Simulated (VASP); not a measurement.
Here is a VASP 6.6.1 calculation.

Contents of INCAR:

```
SYSTEM = CdTeH2
PREC = Accurate
ENCUT = 400
EDIFF = 1E-6
ISMEAR = 0
SIGMA = 0.05
LREAL = .FALSE.
LASPH = .TRUE.
NELM = 120
ALGO = Normal
ISIF = 2
LWAVE = .FALSE.
LCHARG = .FALSE.
LDIPOL = .TRUE.
IDIPOL = 3
DIPOL = 0.5 0.5 0.249
GGA = PE
IVDW = 12
NBANDS = 18
GGA_COMPAT = .FALSE.
NELMDL = -8
```

KPOINTS

```
regular mesh
0
G
  6 6 1
  0 0 0
```

The input POSCAR:

```
CdTeH2
1.0
    4.6795477151      0.0000000000      0.0000000000
   -2.3397738575      4.0526071995      0.0000000000
    0.0000000000      0.0000000000     18.5299487853
Cd Te H
1 1 2
Direct
    0.3333333333      0.6666666667      0.2444663414
    0.6666666667      0.3333333333      0.2158667596
   -0.1140623745      0.1140623745      0.2687513518
    0.1140623745     -0.1140623745      0.2687513518
```

Potentials or basis: VASP PAW PBE potentials, release 64 (Cd, Te, H).

Launch:

```sh
$ cat potpaw_PBE.64/Cd/POTCAR potpaw_PBE.64/Te/POTCAR potpaw_PBE.64/H/POTCAR > POTCAR
$ mpirun -np 1 vasp_std > vasp.out
```

Problem. Predict the dispersion energy per atom.

Solution. -0.110 eV.

Problem. Estimate the band gap on the k mesh.

Solution. Zero (bands 10 and 11 overlap by 0.62 eV).

Problem. Predict the largest force.

Solution. 1.252 eV/Å.

Forces in eV/Å, atoms in the order of the input:
```
Cd   0.297 -0.171 -0.210
Te   0.274 -0.158 -0.283
H    0.432 -0.249  0.018
H   -1.003  0.579  0.475
```

Caveat: spin-orbit coupling is left out, which moves the levels of the heavy elements.

Run time: the PBE+D3(BJ) single point behind this (4 atoms in its input) took 92 s of wall time on one MPI rank of Intel Xeon 8481C. The host was shared with other jobs.
